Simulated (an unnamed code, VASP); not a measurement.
VO2 in VASP and in the unnamed code

The input INCAR:

```
ALGO = Normal ; EDIFF = 1E-6
ENCUT = 600 ; GGA = PS
GGA_COMPAT = False ; ISIF = 2
ISMEAR = -1 ; ISPIN = 2
LASPH = True ; LCHARG = False
LMAXMIX = 4 ; LORBIT = 11
LREAL = False ; LWAVE = False
MAGMOM = 2 2 0 0 0 0 ; NBANDS = 38
NELM = 200 ; PREC = Accurate
SIGMA = 0.05
```

File KPOINTS:

```
k-points
0
Gamma
  6 6 9
```

Contents of POSCAR:

```
VO2
1.0
    4.4151925128      0.0000000000      0.0000000000
    0.0000000000      4.4151925128      0.0000000000
    0.0000000000      0.0000000000      2.9823009287
V O
2 4
Direct
    0.5000000000      0.5000000000      0.5000000000
    0.0000000000      0.0000000000      0.0000000000
    0.2003580000      0.7996420000      0.5000000000
    0.7996420000      0.2003580000      0.5000000000
    0.7003580000      0.7003580000      0.0000000000
    0.2996420000      0.2996420000      0.0000000000
```

input.yaml

```yaml
crystal:
  lattice:
    - [4.4151925128, 0.0, 0.0]
    - [0.0, 4.4151925128, 0.0]
    - [0.0, 0.0, 2.9823009287]
  atoms:
    - { symbol: V, position: [0.5, 0.5, 0.5], spin: 2.0 }
    - { symbol: V, position: [0.0, 0.0, 0.0], spin: 2.0 }
    - { symbol: O, position: [0.200358, 0.799642, 0.5] }
    - { symbol: O, position: [0.799642, 0.200358, 0.5] }
    - { symbol: O, position: [0.700358, 0.700358, 0.0] }
    - { symbol: O, position: [0.299642, 0.299642, 0.0] }
hamiltonian:
  xc: pbesol
  pseudopotentials: { kind: paw }
magnetization:
  spin_polarized: true
kpoints:
  mp_grid: { grid: [6, 6, 9] }
scf:
  occupations: { method: fermi_dirac, width: 0.05 }
output:
  forces: true
  stress: true
  eigenvalues: true
```

Alike in both runs: task single point; functional PBEsol; k mesh 6 × 6 × 9; occupations fermi-dirac, width 0.05 eV; collinear spin.

```csv
,VASP,unnamed code
version,VASP 6.6.1,unnamed code
potentials or method,"VASP PAW PBE potentials, release 64 (V_sv, O)",unnamed-code PAW
plane-wave cutoff (eV),600,420
valence electrons in the cell,50,50
```

|  | VASP | unnamed code | unnamed code less VASP |
| --- | --- | --- | --- |
| gap on the k mesh at the Fermi level (eV) | none | none | - |
| pressure (GPa) | -2.4 | -2.8 | -0.46 |
| traceless stress, the component that is largest in VASP (GPa) | -14.06 | -14.22 | -0.156 |
| rms of the force components (eV/Å) | 0.123 | 0.123 | 0.0000 |
| net moment per atom (μB) | 0.33 | 0.33 | 0.000 |
| size of the moment on the site where the two differ most (μB) | 1.05 | 0.81 | -0.237 |

VASP's potentials were made for PBE, not for PBEsol. Site moments also hang on the region over which each program counts them. Atom by atom the forces differ by 0.000 eV/Å (rms over components). A gap of «none» marks a metal or a gap that the smearing closes.

Cost of the runs:

- unnamed code: 3.8 s of wall time on 2 threads of an Intel Xeon Platinum 8581C (Emerald Rapids), started by `dft run input.yaml --threads 2 --pin off --max-ram 5120MiB --backend cpu --events-out ev --progress --plain --runs-dir out`.

Each time is that of a single run on a shared host, so it is rough. A time includes anything else that the run computed. The unnamed code was a development build. These times show the scale of the cost.
